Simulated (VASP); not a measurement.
# Mg5C in VASP: a series of runs

The runs below take Mg5C through single point, with PBE.

Program: VASP 6.6.1. These are calculated values, not measurements. Logs are shortened: lines on timing, memory, paths and dates and some standing lists are left out, and cuts for length are marked.

## 1. The cell of the first run

The cell holds a slab with vacuum, 6 atoms: a = 3.210 Å, b = 3.210 Å, c = 25.814 Å, α = 90.00°, β = 90.00°, γ = 120.00°.

## 2. Single point, PBE

File INCAR:

```
SYSTEM = Mg5C
PREC = Accurate
ENCUT = 520
EDIFF = 1E-6
ISMEAR = 0
SIGMA = 0.1
LREAL = .FALSE.
LASPH = .TRUE.
NELM = 120
ALGO = Normal
ISIF = 2
LWAVE = .FALSE.
LCHARG = .FALSE.
LDIPOL = .TRUE.
IDIPOL = 3
DIPOL = 0.5 0.5 0.397
GGA = PE
NBANDS = 16
GGA_COMPAT = .FALSE.
NELMDL = -8
```

File KPOINTS:

```
Automatic mesh
0
G
  9 9 1
  0 0 0
```

File POSCAR:

```
Mg5C
1.0
    3.2100692854      0.0000000000      0.0000000000
   -1.6050346427      2.7800015490      0.0000000000
    0.0000000000      0.0000000000     25.8140888362
Mg C
5 1
Direct
    0.6666666667      0.3333333333      0.1549541425
    0.3333333333      0.6666666667      0.2544717546
    0.6666666667      0.3333333333      0.3540573764
    0.3333333333      0.6666666667      0.4536480533
    0.6666666667      0.3333333333      0.5545068403
    0.6666666667      0.8333333334      0.6088597725
```

Potentials or basis: VASP PAW PBE potentials, release 64 (Mg, C).

The run is started by

```
> cat potpaw_PBE.64/Mg/POTCAR potpaw_PBE.64/C/POTCAR > POTCAR
> mpirun -np 1 vasp_std > vasp.out
```

OUTCAR:

```text
SYSTEM = Mg5C
   PREC = Accurate
   ENCUT = 520
   EDIFF = 1E-6
   ISMEAR = 0
   LREAL = .FALSE.
   LASPH = .TRUE.
   NELM = 120
   ISIF = 2
   GGA = PE
   NELMDL = -8

 ion  position               nearest neighbor table
   1  0.667  0.333  0.155-   2 3.17   2 3.17   2 3.17
   2  0.333  0.667  0.254-   1 3.17   1 3.17   1 3.17   3 3.17   3 3.17   3 3.17
   3  0.667  0.333  0.354-   2 3.17   2 3.17   2 3.17   4 3.17   4 3.17   4 3.17
   4  0.333  0.667  0.454-   3 3.17   3 3.17   3 3.17   5 3.20   5 3.20   5 3.20
   5  0.667  0.333  0.555-   6 2.13   6 2.13   4 3.20   4 3.20   4 3.20
   6  0.667  0.833  0.609-   5 2.13   5 2.13

  LATTYP: Found a hexagonal cell.
 ALAT       =     3.2100692854
 C/A-ratio  =     8.0415986513

  Lattice vectors:

 A1 = (   3.2100692854,   0.0000000000,   0.0000000000)
 A2 = (  -1.6050346427,   2.7800015490,   0.0000000000)
 A3 = (   0.0000000000,   0.0000000000,  25.8140888362)

Analysis of symmetry for initial positions (statically):
=====================================================================
 Subroutine PRICEL returns:
 Original cell was already a primitive cell.

 Routine SETGRP: Setting up the symmetry group for a
 hexagonal supercell.

 Subroutine GETGRP returns: Found  2 space group operations
 (whereof  2 operations were pure point group operations)
 out of a pool of 24 trial point group operations.

The static configuration has the point symmetry C_1h.

Analysis of symmetry for dynamics (positions and initial velocities):
=====================================================================
 Subroutine PRICEL returns:
 Original cell was already a primitive cell.

 Routine SETGRP: Setting up the symmetry group for a
 hexagonal supercell.

 Subroutine GETGRP returns: Found  2 space group operations
 (whereof  2 operations were pure point group operations)
 out of a pool of 24 trial point group operations.

The dynamic configuration has the point symmetry C_1h.

 Subroutine INISYM returns: Found  2 space group operations
 (whereof  2 operations are pure point group operations),
 and found     1 'primitive' translations

----------------------------------------------------------------------------------------

                                     Primitive cell

  volume of cell :     230.3649

  direct lattice vectors                    reciprocal lattice vectors
     3.210069285  0.000000000  0.000000000     0.311519756  0.179856015  0.000000000
    -1.605034643  2.780001549  0.000000000     0.000000000  0.359712030  0.000000000
     0.000000000  0.000000000 25.814088836     0.000000000  0.000000000  0.038738536

  length of vectors
     3.210069285  3.210069285 25.814088836     0.359712030  0.359712030  0.038738536

  position of ions in fractional coordinates (direct lattice)
     0.666666667  0.333333333  0.154954143
     0.333333333  0.666666667  0.254471755
     0.666666667  0.333333333  0.354057376
     0.333333333  0.666666667  0.453648053
     0.666666667  0.333333333  0.554506840
     0.666666667  0.833333333  0.608859772

  ion indices of the primitive-cell ions
   primitive index   ion index
                 1           1
                 2           2
                 3           3
                 4           4
                 5           5
                 6           6

----------------------------------------------------------------------------------------

 KPOINTS: Automatic mesh

Automatic generation of k-mesh.
 Grid dimensions read from file:
 generate k-points for:    9    9    1

 Generating k-lattice:

  Cartesian coordinates                     Fractional coordinates (reciprocal lattice)
     0.034613306  0.019984002  0.000000000     0.111111111  0.000000000  0.000000000
     0.000000000  0.039968003  0.000000000     0.000000000  0.111111111  0.000000000
     0.000000000  0.000000000  0.038738536     0.000000000  0.000000000  1.000000000

  Length of vectors
     0.039968003  0.039968003  0.038738536

  Shift w.r.t. Gamma in fractional coordinates (k-lattice)
     0.000000000  0.000000000  0.000000000

 Subroutine IBZKPT returns following result:
 ===========================================

 Found     25 irreducible k-points:

 Following reciprocal coordinates:
            Coordinates               Weight
  0.000000  0.000000  0.000000      1.000000
  0.111111 -0.000000  0.000000      2.000000
  0.000000  0.111111  0.000000      4.000000
  0.222222 -0.000000  0.000000      2.000000
  0.000000  0.222222  0.000000      4.000000
  0.333333 -0.000000  0.000000      2.000000
[... 16 lines left out ...]
 -0.222222 -0.444444  0.000000      4.000000
  0.444444  0.333333  0.000000      4.000000
   k-points           NKPTS =     25   k-points in BZ     NKDIM =     25   number of bands    NBANDS=     16
   number of dos      NEDOS =    301   number of ions     NIONS =      6
   total plane-waves  NPLWV = 110592
   dimension x,y,z NGX =    24 NGY =   24 NGZ =  192
   dimension x,y,z NGXF=    48 NGYF=   48 NGZF=  384
   ions per type =               5   1
   NGX,Y,Z   is equivalent  to a cutoff of  12.43, 12.43, 12.37 a.u.
   NGXF,Y,Z  is equivalent  to a cutoff of  24.86, 24.86, 24.73 a.u.
 SYSTEM =  Mg5C
   PREC   = accura    normal or accurate (medium, high low for compatibility)
   ISTART =      0    job   : 0-new  1-cont  2-samecut
   ICHARG =      2    charge: 1-file 2-atom 10-const
   ISPIN  =      1    spin polarized calculation?
   LNONCOLLINEAR =      F non collinear calculations
   LSORBIT =      F    spin-orbit coupling
   LASPH  =      T    aspherical Exc in radial PAW
   ENCUT  =  520.0 eV  38.22 Ry    6.18 a.u.   5.97  5.97 48.00*2*pi/ulx,y,z
   NELM   =    120;   NELMIN=  2; NELMDL= -8     # of ELM steps
   EDIFF  = 0.1E-05   stopping-criterion for ELM
   LREAL  =      F    real-space projection
   EDIFFG = 0.1E-04   stopping-criterion for IOM
   NSW    =      0    number of steps for IOM
   IBRION =     -1    ionic relax: 0-MD 1-quasi-New 2-CG
   NFREE  =      0    steps in history (QN), initial steepest desc. (CG)
   ISIF   =      2    stress and relaxation
   ISYM   =      2    0-nonsym 1-usesym 2-fastsym
   POTIM  = 0.5000    time-step for ionic-motion
   TEBEG  =    0.0;   TEEND  =   0.0 temperature during run
   PSTRESS=    0.0 pullay stress
   NELECT =      14.0000    total number of electrons
   NUPDOWN=      -1.0000    fix difference up-down
   EMIN   =  10.00;   EMAX   =-10.00  energy-range for DOS
   EFERMI =   0.00;   METHOD = LEGACY
   ISMEAR =     0;   SIGMA  =   0.10  broadening in eV -4-tet -1-fermi 0-gaus
   EFERMI_NEDOS =   21; number of points for ismear=-14 and -15
   IALGO  =     38    algorithm
   IMIX   =      4    mixing-type and parameters
     AMIX     =   0.40;   BMIX     =  1.00
     AMIX_MAG =   1.60;   BMIX_MAG =  1.00
  volume/ion in A,a.u.               =      38.39       259.10
  Fermi-wavevector in a.u.,A,eV,Ry     =   0.643644  1.216310  5.636581  0.414277
  Thomas-Fermi vector in A             =   1.710711
   LORBIT       =      0    0 simple, 1 ext, 2 COOP (PROOUT), +10 PAW based schemes
   GGA     = PE    functional components
   LHFCALC =     F    Hartree Fock is set to
   AEXX    =    0.0000 exact exchange contribution
   IVDW    =     0    specifies the selected vdW correction
   LEPSILON=     F    determine dielectric tensor
   LRPA    =     F    only Hartree local field effects (RPA)
 non-spin polarized calculation
 Gauss-broadening in eV      SIGMA  =   0.10
  energy-cutoff  :      520.00
  volume of cell :      230.36
 maximum number of plane-waves:      6242
   NGX = 11   NGY = 11   NGZ = 95

 number of electron      14.0000000 magnetization

 dipolmoment           0.000000      0.000000      0.160743 electrons x Angstroem

 Free energy of the ion-electron system (eV)
  ---------------------------------------------------
  ext. energy  EPLUGINS =         0.00000000
  ---------------------------------------------------
  free energy    TOTEN  =       -11.22915378 eV

  energy without entropy =      -11.20627163  energy(sigma->0) =      -11.21771271

 E-fermi :  -1.1792     XC(G=0):  -5.2736

 val. band max:       -1.2210442198   @ k =   0.2222   0.2222   0.0000
 cond. band min:      -1.1739680348   @ k =   0.0000   0.2222   0.0000
 fundamental gap:      0.0470761849
 Fermi energy:        -1.1792022757

 k-point     1 :       0.0000    0.0000    0.0000
  band No.  band energies     occupation
      1     -11.2107      2.00000
      2      -7.8297      2.00000
      3      -7.1756      2.00000
      4      -6.0908      2.00000
      5      -4.7197      2.00000
      6      -3.1795      2.00000
[... 8 lines left out ...]
     15       5.6704      0.00000
     16       7.0666      0.00000

 k-point     2 :       0.1111   -0.0000    0.0000
  band No.  band energies     occupation
      1     -11.0664      2.00000
      2      -7.5901      2.00000
      3      -6.9390      2.00000
      4      -5.8597      2.00000
      5      -4.4980      2.00000
      6      -2.9713      2.00000
[... 8 lines left out ...]
     15       5.8810      0.00000
     16       6.7380      0.00000

 k-point     3 :       0.0000    0.1111    0.0000
  band No.  band energies     occupation
      1     -11.0650      2.00000
      2      -7.5901      2.00000
      3      -6.9390      2.00000
      4      -5.8594      2.00000
      5      -4.4970      2.00000
      6      -2.9706      2.00000
[... 8 lines left out ...]
     15       5.8776      0.00000
     16       6.7452      0.00000

 k-point     4 :       0.2222   -0.0000    0.0000
  band No.  band energies     occupation
      1     -10.6627      2.00000
      2      -6.8750      2.00000
      3      -6.2338      2.00000
      4      -5.1736      2.00000
      5      -3.8481      2.00000
      6      -2.3772      2.00000
[... 8 lines left out ...]
     15       4.6655      0.00000
     16       5.4529      0.00000

 k-point     5 :       0.0000    0.2222    0.0000
  band No.  band energies     occupation
      1     -10.6569      2.00000
      2      -6.8750      2.00000
      3      -6.2336      2.00000
      4      -5.1717      2.00000
      5      -3.8418      2.00000
      6      -2.3713      2.00000
[... 8 lines left out ...]
     15       4.7921      0.00000
     16       5.3225      0.00000

 k-point     6 :       0.3333   -0.0000    0.0000
  band No.  band energies     occupation
      1     -10.1090      2.00000
      2      -5.6965      2.00000
      3      -5.0780      2.00000
      4      -4.0782      2.00000
      5      -2.9595      2.00000
      6      -2.2736      2.00000
[... 8 lines left out ...]
     15       3.8440      0.00000
     16       4.7887      0.00000
[... 267 lines left out ...]
 k-point    21 :      -0.2222    0.4444    0.0000
  band No.  band energies     occupation
      1      -9.8192      2.00000
      2      -4.9971      2.00000
      3      -4.3952      2.00000
      4      -3.4676      2.00000
      5      -2.8338      2.00000
      6      -2.1206      2.00000
[... 8 lines left out ...]
     15       2.8418      0.00000
     16       3.1792      0.00000

 k-point    22 :       0.3333    0.2222    0.0000
  band No.  band energies     occupation
      1      -9.4671      2.00000
      2      -3.4602      2.00000
      3      -3.2092      2.00000
      4      -2.6811      2.00000
      5      -1.9136      2.00000
      6      -1.8582      2.00000
[... 8 lines left out ...]
     15       2.0996      0.00000
     16       2.5236      0.00000

 k-point    23 :      -0.2222   -0.4444    0.0000
  band No.  band energies     occupation
      1      -9.4536      2.00000
      2      -3.5178      2.00000
      3      -3.2916      2.00000
      4      -2.7239      2.00000
      5      -1.9052      2.00000
      6      -1.6408      2.00000
[... 8 lines left out ...]
     15       2.1406      0.00000
     16       2.5262      0.00000

 k-point    24 :       0.4444    0.3333    0.0000
  band No.  band energies     occupation
      1      -9.4583      2.00000
      2      -3.4857      2.00000
      3      -3.2634      2.00000
      4      -2.7263      2.00000
      5      -2.0016      2.00000
      6      -1.5806      2.00000
[... 8 lines left out ...]
     15       2.1280      0.00000
     16       2.5252      0.00000

 [... further k-points ...]

------------------------ aborting loop because EDIFF is reached ----------------------------------------

 vacuum level on the upper side and lower side of the slab       (xc-potential included)         1.575        -1.735

  FORCE on cell =-STRESS in cart. coord.  units (eV):
  Direction    XX          YY          ZZ          XY          YZ          ZX
  --------------------------------------------------------------------------------------
  -------------------------------------------------------------------------------------
  Total       -1.9688748     -0.7502355      0.3989562     -1.0553726     -0.1247968     -0.2161544
  in kB      -13.6934364     -5.2178542      2.7747228     -7.3400695     -0.8679559     -1.5033443
  external PRESSURE =      -5.3788559 kB  Pullay stress =       0.0000000 kB

 VOLUME and BASIS-vectors are now :
 -----------------------------------------------------------------------------
  energy-cutoff  :      520.00
  volume of cell :      230.36
      direct lattice vectors                 reciprocal lattice vectors
     3.210069285  0.000000000  0.000000000     0.311519756  0.179856015  0.000000000
    -1.605034643  2.780001549  0.000000000     0.000000000  0.359712030  0.000000000
     0.000000000  0.000000000 25.814088836     0.000000000  0.000000000  0.038738536

 POSITION                                       TOTAL-FORCE (eV/Angst)
 -----------------------------------------------------------------------------------
      1.60503      0.92667      4.00000        -0.002798     -0.001616     -0.060426
     -0.00000      1.85333      6.56896         0.007149      0.004128      0.091712
      1.60503      0.92667      9.13967        -0.003045     -0.001758     -0.052536
     -0.00000      1.85333     11.71051         0.049950      0.028839     -0.076045
      1.60503      0.92667     14.31409         0.002321      0.001340      0.088469
      0.80252      2.31667     15.71716        -0.053577     -0.030933      0.008827
 -----------------------------------------------------------------------------------
    total drift:                                0.000196      0.000113      0.000106

  FREE ENERGIE OF THE ION-ELECTRON SYSTEM (eV)
  ---------------------------------------------------
  free  energy   TOTEN  =       -11.2291537827 eV

  energy  without entropy=      -11.2062716297  energy(sigma->0) =      -11.21771271

 vacuum level on the upper side and lower side of the slab         5.793         2.409
```

It took 5.5 min on 1 thread of Intel Xeon (Emerald Rapids), shared host; peak memory 0.33 GiB.

Results:

```
Free energy            : -11.2292 eV
Largest force          : 0.095 eV/Å
Band gap on the k mesh : zero (bands 7 and 8 overlap by 0.22 eV)
```

Forces in eV/Å, atoms in the order of the input:
```
Mg  -0.003 -0.002 -0.060
Mg   0.007  0.004  0.092
Mg  -0.003 -0.002 -0.053
Mg   0.050  0.029 -0.076
Mg   0.002  0.001  0.088
C   -0.054 -0.031  0.009
```

Levels at points of the mesh, in eV from the Fermi level:
| k point | band 5 | band 6 | band 7 | band 8 | band 9 | band 10 |
| --- | --- | --- | --- | --- | --- | --- |
| (0.00, 0.00, 0.00) | -3.54 | -2.00 | -0.73 | 1.05 | 1.40 | 2.10 |

(Part 1 of 2 ends here.)

The gap in the log of VASP goes by the Fermi energy; the results here count the filled bands.